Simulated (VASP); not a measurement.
CmBi, 2 atoms in the cell. Symmetry: Fm-3m, No. 225, cubic system. Conventional cell: a = 6.452 Å, b = 6.452 Å, c = 6.452 Å, α = 90.00°, β = 90.00°, γ = 90.00°. Cm (site symmetry m-3m) has 6 Bi at 3.23 Å within 4.2 Å. Bi (site symmetry m-3m) has 6 Cm at 3.23 Å within 4.2 Å. 

| Quantity | Value |
| --- | --- |
| Program | VASP 6.6.1 |
| Task | electric field gradients |
| Functional | PBE |
| Potentials or basis | VASP PAW PBE potentials, release 64 (Cm, Bi_d) |
| Cutoff | 520 eV |
| k mesh | 9 × 9 × 9 |
| Occupations | fermi-dirac, width 0.05 eV |
| Spin | collinear spin |
| Starting moments | [7.0, 0.0] μB |
| Dipole correction | no |
| Further INCAR settings | ALGO = Normal; EDIFF = 1e-08; NBANDS = 28 |

Potentials or basis: VASP PAW PBE potentials, release 64 (Cm, Bi_d).

Command:

```sh
$ cat potpaw_PBE.64/Cm/POTCAR potpaw_PBE.64/Bi_d/POTCAR > POTCAR
$ mpirun -np 1 vasp_std > vasp.out
```

Hardware: 1 thread of Intel Xeon 6975P-C, on a shared host.

**Question.** Estimate the wall time of this run.

**Answer.** It took 6.6 min on 1 thread of Intel Xeon 6975P-C (shared host), peak memory 0.34 GiB. Counts: scf iterations 41, k points 35.
